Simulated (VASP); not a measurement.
# Hf in VASP: a series of runs, part 2 of 2

VASP 6.6.1.

## 3. Single point, PBEsol (zz strain of -3 %)

File INCAR:

```
SYSTEM = Hf
PREC = Accurate ; ENCUT = 500
EDIFF = 1E-6 ; ISMEAR = -1
SIGMA = 0.05 ; LREAL = .False.
LASPH = .True. ; NELM = 120
ALGO = Normal ; ISIF = 2
LWAVE = .False. ; LCHARG = .False.
GGA = PS ; NBANDS = 11
GGA_COMPAT = .False.
```

File KPOINTS:

```
Automatic mesh
0
Gamma
  14 14 14
  0 0 0
```

File POSCAR:

```
Hf
1.0
   -1.8050000000      1.8050000000      1.7508500000
    1.8050000000     -1.8050000000      1.7508500000
    1.8050000000      1.8050000000     -1.7508500000
Hf
1
Direct
    0.0000000000      0.0000000000      0.0000000000
```

Potentials or basis: VASP PAW PBE potentials, release 64 (Hf_pv).

On the command line:

```bash
$ cat potpaw_PBE.64/Hf_pv/POTCAR > POTCAR
$ mpirun -np 1 vasp_std > vasp.out
```

OUTCAR:

```text
SYSTEM = Hf
   PREC = Accurate
   ENCUT = 500
   EDIFF = 1E-6
   ISMEAR = -1
   LREAL = .False.
   LASPH = .True.
   NELM = 120
   ISIF = 2
   GGA = PS

 ion  position               nearest neighbor table
   1  0.000  0.000  0.000-

  LATTYP: Found a body centered tetragonal cell.
 ALAT       =     3.6100000000
 C/A-ratio  =     0.9700000000

  Lattice vectors:

 A1 = (  -1.8050000000,   1.8050000000,   1.7508500000)
 A2 = (   1.8050000000,  -1.8050000000,   1.7508500000)
 A3 = (   1.8050000000,   1.8050000000,  -1.7508500000)

Analysis of symmetry for initial positions (statically):
=====================================================================
 Subroutine PRICEL returns:
 Original cell was already a primitive cell.

 Routine SETGRP: Setting up the symmetry group for a
 body centered tetragonal supercell.

 Subroutine GETGRP returns: Found 16 space group operations
 (whereof 16 operations were pure point group operations)
 out of a pool of 16 trial point group operations.

The static configuration has the point symmetry D_4h.

Analysis of symmetry for dynamics (positions and initial velocities):
=====================================================================
 Subroutine PRICEL returns:
 Original cell was already a primitive cell.

 Routine SETGRP: Setting up the symmetry group for a
 body centered tetragonal supercell.

 Subroutine GETGRP returns: Found 16 space group operations
 (whereof 16 operations were pure point group operations)
 out of a pool of 16 trial point group operations.

The dynamic configuration has the point symmetry D_4h.

 Subroutine INISYM returns: Found 16 space group operations
 (whereof 16 operations are pure point group operations),
 and found     1 'primitive' translations

----------------------------------------------------------------------------------------

                                     Primitive cell

  volume of cell :      22.8173

  direct lattice vectors                    reciprocal lattice vectors
    -1.805000000  1.805000000  1.750850000     0.000000000  0.277008310  0.285575578
     1.805000000 -1.805000000  1.750850000     0.277008310  0.000000000  0.285575578
     1.805000000  1.805000000 -1.750850000     0.277008310  0.277008310  0.000000000

  length of vectors
     3.095403968  3.095403968  3.095403968     0.397853006  0.397853006  0.391748909

  position of ions in fractional coordinates (direct lattice)
     0.000000000  0.000000000  0.000000000

  ion indices of the primitive-cell ions
   primitive index   ion index
                 1           1

----------------------------------------------------------------------------------------

 KPOINTS: Automatic mesh

Automatic generation of k-mesh.
 Grid dimensions read from file:
 generate k-points for:   14   14   14

 Generating k-lattice:

  Cartesian coordinates                     Fractional coordinates (reciprocal lattice)
     0.000000000  0.019786308  0.020398256     0.071428571  0.000000000  0.000000000
     0.019786308  0.000000000  0.020398256     0.000000000  0.071428571  0.000000000
     0.019786308  0.019786308  0.000000000     0.000000000  0.000000000  0.071428571

  Length of vectors
     0.028418072  0.028418072  0.027982065

  Shift w.r.t. Gamma in fractional coordinates (k-lattice)
     0.000000000  0.000000000  0.000000000

 Subroutine IBZKPT returns following result:
 ===========================================

 Found    244 irreducible k-points:

 Following reciprocal coordinates:
            Coordinates               Weight
  0.000000  0.000000  0.000000      1.000000
  0.071429 -0.000000  0.000000      8.000000
  0.142857 -0.000000  0.000000      8.000000
  0.214286  0.000000 -0.000000      8.000000
  0.285714 -0.000000  0.000000      8.000000
  0.357143  0.000000  0.000000      8.000000
[... 16 lines left out ...]
  0.214286  0.142857  0.000000     16.000000
  0.285714  0.142857  0.000000     16.000000
 [... further k-points ...]
   k-points           NKPTS =    244   k-points in BZ     NKDIM =    244   number of bands    NBANDS=     11
   number of dos      NEDOS =    301   number of ions     NIONS =      1
   total plane-waves  NPLWV =  13824
   dimension x,y,z NGX =    24 NGY =   24 NGZ =   24
   dimension x,y,z NGXF=    48 NGYF=   48 NGZF=   48
   ions per type =               1
   NGX,Y,Z   is equivalent  to a cutoff of  12.89, 12.89, 12.89 a.u.
   NGXF,Y,Z  is equivalent  to a cutoff of  25.78, 25.78, 25.78 a.u.
 SYSTEM =  Hf
   PREC   = accura    normal or accurate (medium, high low for compatibility)
   ISTART =      0    job   : 0-new  1-cont  2-samecut
   ICHARG =      2    charge: 1-file 2-atom 10-const
   ISPIN  =      1    spin polarized calculation?
   LNONCOLLINEAR =      F non collinear calculations
   LSORBIT =      F    spin-orbit coupling
   LASPH  =      T    aspherical Exc in radial PAW
   ENCUT  =  500.0 eV  36.75 Ry    6.06 a.u.   5.64  5.64  5.64*2*pi/ulx,y,z
   NELM   =    120;   NELMIN=  2; NELMDL= -5     # of ELM steps
   EDIFF  = 0.1E-05   stopping-criterion for ELM
   LREAL  =      F    real-space projection
   EDIFFG = 0.1E-04   stopping-criterion for IOM
   NSW    =      0    number of steps for IOM
   IBRION =     -1    ionic relax: 0-MD 1-quasi-New 2-CG
   NFREE  =      0    steps in history (QN), initial steepest desc. (CG)
   ISIF   =      2    stress and relaxation
   ISYM   =      2    0-nonsym 1-usesym 2-fastsym
   POTIM  = 0.5000    time-step for ionic-motion
   TEBEG  =    0.0;   TEEND  =   0.0 temperature during run
   PSTRESS=    0.0 pullay stress
   NELECT =      10.0000    total number of electrons
   NUPDOWN=      -1.0000    fix difference up-down
   EMIN   =  10.00;   EMAX   =-10.00  energy-range for DOS
   EFERMI =   0.00;   METHOD = LEGACY
   ISMEAR =    -1;   SIGMA  =   0.05  broadening in eV -4-tet -1-fermi 0-gaus
   EFERMI_NEDOS =   21; number of points for ismear=-14 and -15
   IALGO  =     38    algorithm
   IMIX   =      4    mixing-type and parameters
     AMIX     =   0.40;   BMIX     =  1.00
     AMIX_MAG =   1.60;   BMIX_MAG =  1.00
  volume/ion in A,a.u.               =      22.82       153.98
  Fermi-wavevector in a.u.,A,eV,Ry     =   1.243523  2.349917 21.039351  1.546349
  Thomas-Fermi vector in A             =   2.377830
   LORBIT       =      0    0 simple, 1 ext, 2 COOP (PROOUT), +10 PAW based schemes
   GGA     = PS    functional components
   LHFCALC =     F    Hartree Fock is set to
   AEXX    =    0.0000 exact exchange contribution
   IVDW    =     0    specifies the selected vdW correction
   LEPSILON=     F    determine dielectric tensor
   LRPA    =     F    only Hartree local field effects (RPA)
 non-spin polarized calculation
  energy-cutoff  :      500.00
  volume of cell :       22.82
 maximum number of plane-waves:       593
   NGX = 11   NGY = 11   NGZ = 11

 number of electron      10.0000002 magnetization

 Free energy of the ion-electron system (eV)
  ---------------------------------------------------
  ext. energy  EPLUGINS =         0.00000000
  ---------------------------------------------------
  free energy    TOTEN  =       -10.30834888 eV

  energy without entropy =      -10.29217862  energy(sigma->0) =      -10.30026375

 E-fermi :   4.2769     XC(G=0): -11.3014

 val. band max:        4.2760984708   @ k =   0.3571   0.3571   0.1429
 cond. band min:       4.2772158841   @ k =  -0.2857  -0.4286   0.1429
 fundamental gap:      0.0011174133
 Fermi energy:         4.2769419503

 k-point     1 :       0.0000    0.0000    0.0000
  band No.  band energies     occupation
      1     -25.5749      2.00000
      2     -25.5749      2.00000
      3     -25.5748      2.00000
      4      -2.6931      2.00000
      5       5.5636      0.00000
      6       5.8975      0.00000
      7       5.8975      0.00000
      8       8.2753      0.00000
      9       8.7402      0.00000
     10      17.3593      0.00000
     11      17.3593      0.00000
[... 309 lines left out ...]
 k-point    24 :       0.2857    0.1429    0.0000
  band No.  band energies     occupation
      1     -26.1997      2.00000
      2     -25.8126      2.00000
      3     -25.6342      2.00000
      4       1.0074      2.00000
      5       3.9324      1.99797
      6       4.3430      0.42115
      7       8.0244      0.00000
      8       9.4486      0.00000
      9      10.3774      0.00000
     10      15.1993      0.00000
     11      16.8636      0.00000

 [... further k-points ...]

------------------------ aborting loop because EDIFF is reached ----------------------------------------

  FORCE on cell =-STRESS in cart. coord.  units (eV):
  Direction    XX          YY          ZZ          XY          YZ          ZX
  --------------------------------------------------------------------------------------
  -------------------------------------------------------------------------------------
  Total       -0.8985895     -0.8985895     -1.1639823      0.0000000      0.0000000     -0.0000000
  in kB      -63.0969820    -63.0969820    -81.7322819      0.0000000      0.0000000     -0.0000000
  external PRESSURE =     -69.3087486 kB  Pullay stress =       0.0000000 kB

 VOLUME and BASIS-vectors are now :
 -----------------------------------------------------------------------------
  energy-cutoff  :      500.00
  volume of cell :       22.82
      direct lattice vectors                 reciprocal lattice vectors
    -1.805000000  1.805000000  1.750850000     0.000000000  0.277008310  0.285575578
     1.805000000 -1.805000000  1.750850000     0.277008310  0.000000000  0.285575578
     1.805000000  1.805000000 -1.750850000     0.277008310  0.277008310  0.000000000

 POSITION                                       TOTAL-FORCE (eV/Angst)
 -----------------------------------------------------------------------------------
      0.00000      0.00000      0.00000         0.000000      0.000000     -0.000000
 -----------------------------------------------------------------------------------
    total drift:                                0.000000      0.000000      0.000000

  FREE ENERGIE OF THE ION-ELECTRON SYSTEM (eV)
  ---------------------------------------------------
  free  energy   TOTEN  =       -10.3083488798 eV

  energy  without entropy=      -10.2921786245  energy(sigma->0) =      -10.30026375
```

stdout:

```text
POSCAR found type information on POSCAR Hf
 POSCAR found :  1 types and       1 ions
 scaLAPACK will be used
 -----------------------------------------------------------------------------
|                                                                             |
|                                                                             |
|     You enforced a specific xc type in the INCAR file but a different       |
|     I HOPE YOU KNOW WHAT YOU ARE DOING!                                     |
|                                                                             |
 -----------------------------------------------------------------------------

 LDA part: xc-table for (Slater+PW92), standard interpolation
 POSCAR, INCAR and KPOINTS ok, starting setup
 FFT: planning ... GRIDC
 FFT: planning ... GRID_SOFT
 FFT: planning ... GRID
 WAVECAR not read
 entering main loop
```

Run time: 23 s. Hardware: 1 thread of Intel Xeon (Emerald Rapids), shared host; peak memory 0.18 GiB.

Results:

```yaml
Free_energy: -10.3083 eV
Pressure: -6.9 GPa
Band_gap_on_the_k_mesh: zero (bands 5 and 6 overlap by 2.16 eV)
```

Stress tensor (GPa, compression positive):
```
-6.31  0.00  0.00
 0.00 -6.31  0.00
 0.00  0.00 -8.17
```

Caveat: the cell differs from its parent crystal (zz strain of -3 %); the cell stands under tension; the PAW data sets were made with another functional, which shifts forces and pressure a little; spin-orbit coupling is left out, which moves the levels of the heavy elements.

## 4. Single point, PBEsol (23.99 Å³/atom)

This run uses another cell than the first one, of 23.99 Å³/atom.

File INCAR:

```
PREC = Accurate
ENCUT = 500
EDIFF = 1E-6
ISMEAR = -1
SIGMA = 0.05
LREAL = F
LASPH = T
NELM = 120
ALGO = Normal
ISIF = 2
LWAVE = F
LCHARG = F
GGA = PS
NBANDS = 11
GGA_COMPAT = F
```

File KPOINTS:

```
Automatic mesh
0
Gamma
  14 14 14
```

File POSCAR:

```
Hf
1.0
   -1.8169539908      1.8169539908      1.8169539908
    1.8169539908     -1.8169539908      1.8169539908
    1.8169539908      1.8169539908     -1.8169539908
Hf
1
Direct
    0.0000000000      0.0000000000      0.0000000000
```

On the command line:

```bash
$ cat potpaw_PBE.64/Hf_pv/POTCAR > POTCAR
$ mpirun -np 1 vasp_std > vasp.out
```

Wall time 15 s (1 thread of Intel Xeon 8481C, shared host); peak memory 0.15 GiB.

The run converged. Its results:

- Free energy: -10.2402 eV
- Pressure: -10.8 GPa
- Band gap on the k mesh: zero (bands 5 and 6 overlap by 2.15 eV)

Levels at points of the mesh, in eV from the Fermi level:
| k point | band 3 | band 4 | band 5 | band 6 | band 7 | band 8 |
| --- | --- | --- | --- | --- | --- | --- |
| (0.00, 0.00, 0.00) | -30.06 | -6.81 | 1.45 | 1.45 | 1.45 | 4.04 |
| (0.50, 0.00, 0.00) | -30.06 | -3.17 | -0.40 | 0.85 | 3.83 | 4.77 |
| (0.50, 0.50, 0.50) | -30.52 | -2.28 | -2.28 | 6.26 | 6.26 | 6.26 |

Caveat: the cell stands under tension; the PAW data sets were made with another functional, which shifts forces and pressure a little; spin-orbit coupling is left out, which moves the levels of the heavy elements.

## 5. Single point, PBEsol (24.93 Å³/atom)

This run uses another cell than the first one, of 24.93 Å³/atom.

File INCAR:

```
SYSTEM = Hf
ALGO     = Normal         ! electronic algorithm
EDIFF    = 1E-6           ! SCF threshold, eV
ENCUT    = 500            ! plane-wave cutoff, eV
GGA      = PS             ! functional
GGA_COMPAT= .FALSE.      
ISIF     = 2              ! what is computed and relaxed
ISMEAR   = -1             ! smearing method
LASPH    = .TRUE.         ! aspherical terms in the spheres
LCHARG   = .TRUE.         ! write CHGCAR
LELF     = .TRUE.         ! ELF
LREAL    = .FALSE.        ! projectors in reciprocal space
LVHAR    = .TRUE.       
LWAVE    = .FALSE.        ! write WAVECAR
NBANDS   = 11             ! bands
NELM     = 120            ! most SCF steps
PREC     = Accurate       ! precision mode
SIGMA    = 0.05           ! smearing width, eV
```

File KPOINTS:

```
k-points
0
G
  14 14 14
  0 0 0
```

File POSCAR:

```
Hf
1.0
   -1.8404011445      1.8404011445      1.8404011445
    1.8404011445     -1.8404011445      1.8404011445
    1.8404011445      1.8404011445     -1.8404011445
Hf
1
Direct
    0.0000000000      0.0000000000      0.0000000000
```

On the command line:

```bash
$ cat potpaw_PBE.64/Hf_pv/POTCAR > POTCAR
$ mpirun -np 1 vasp_std > vasp.out
```

It took 11 s on 1 thread of Intel Xeon 8481C, shared host; peak memory 0.15 GiB.

It converged, with:

```
Free energy            : -10.1695 eV
Pressure               : -13.3 GPa
Band gap on the k mesh : zero (bands 5 and 6 overlap by 2.09 eV)
```

Levels at points of the mesh, in eV from the Fermi level:
```csv
k point,band 3,band 4,band 5,band 6,band 7,band 8
"(0.00, 0.00, 0.00)",-30.22,-6.69,1.40,1.40,1.40,3.89
"(0.50, 0.00, 0.00)",-30.22,-3.08,-0.36,0.73,3.66,4.56
"(0.50, 0.50, 0.50)",-30.62,-2.15,-2.15,5.98,5.98,5.98
```

Caveat: the cell stands under tension; the PAW data sets were made with another functional, which shifts forces and pressure a little; spin-orbit coupling is left out, which moves the levels of the heavy elements.

## 6. The runs side by side

```tsv
cell	gap on the mesh (eV)	pressure (GPa)
a = 3.105 Å, angles 109.5°, 1 atom	none	-7.8
a = 3.095 Å, angles 108.7, 108.7, 111.1°, 1 atom	none	-6.9
a = 3.147 Å, angles 109.5°, 1 atom	none	-10.8
a = 3.188 Å, angles 109.5°, 1 atom	none	-13.3
```

Alike in all rows: task single point; level PBEsol; potentials or basis VASP PAW PBE potentials, release 64 (Hf_pv); no spin polarisation; k mesh 14 × 14 × 14; cutoff (eV) 500; smearing fermi-dirac 0.05 eV.

Caveats: the cell stands under tension; the PAW data sets were made with another functional, which shifts forces and pressure a little; spin-orbit coupling is left out, which moves the levels of the heavy elements.

Absolute energies hang on the potentials; compare differences alone.

The gap in the log of VASP goes by the Fermi energy; the results here count the filled bands.